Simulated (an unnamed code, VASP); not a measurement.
**One calculation of Ag, two programs**

File INCAR:

```
  PREC = Accurate
  ENCUT = 520
  EDIFF = 1E-6
  ISMEAR = 1
  SIGMA = 0.01
  LREAL = False
  LASPH = True
  NELM = 60
  ALGO = Normal
  ISIF = 2
  LWAVE = False
  LCHARG = False
  NBANDS = 12
```

The input KPOINTS:

```
regular mesh
0
Gamma
  13 13 13
```

The input POSCAR:

```
Ag
1.0
    0.0000000000      1.9996579419      1.9996579419
    1.9996579419      0.0000000000      1.9996579419
    1.9996579419      1.9996579419      0.0000000000
Ag
1
Direct
    0.0000000000      0.0000000000      0.0000000000
```

Input for the unnamed code:

```yaml
crystal:
  lattice:
    - [0.0, 1.9996579419, 1.9996579419]
    - [1.9996579419, 0.0, 1.9996579419]
    - [1.9996579419, 1.9996579419, 0.0]
  atoms:
    - { symbol: Ag, position: [0.0, 0.0, 0.0] }
hamiltonian:
  xc: lda
  pseudopotentials:
    kind: paw
    paw:
      Ag: "pseudopotentials/Ag.paw"
basis:
  ecutwfc: 420
  fft_grid_basis: typed
kpoints:
  mp_grid: { grid: [13, 13, 13], shift: [0, 0, 0] }
magnetization:
  spin_polarized: false
scf:
  occupations: { method: cold, width: 0.01 }
  lower_state_search: "off"
output:
  stress: true
```

Alike in both runs: task single point; functional LDA; k mesh 13 × 13 × 13; no spin polarisation.

|  | VASP | unnamed code |
| --- | --- | --- |
| version | VASP 6.6.1 | unnamed code |
| potentials or method | VASP PAW LDA potentials, release 64 (Ag), cutoff 520 eV | plane waves (420 eV) with PAW, scalar-relativistic |
| occupations | methfessel-paxton of order 1, width 0.01 eV | cold, width 0.01 eV |
| valence electrons in the cell | 11 | 19 |

The unnamed code gave:

| Item | Value |
| --- | --- |
| pressure (GPa) | -0.1 |

Estimate VASP's values.

pressure (GPa): 0.1.

LDA's correlation is that of Perdew and Zunger in VASP and of Perdew and Wang (1992) in the unnamed code. VASP's potentials hold 11 valence electrons a cell and the unnamed code's 19, so a difference there can come from the potentials and not from the codes.

Run times:

- unnamed code: 0.63 s of wall time on 2 threads of an Intel Xeon 6975P-C (Granite Rapids), started by `dft run input.yaml --threads 2 --pin off --max-ram 5120MiB --backend cpu --events-out ev --progress --plain --runs-dir out`.

Each time is that of a single run on a shared host, so it is rough. A run may also have computed things that aren't shown. The unnamed code was a development build.
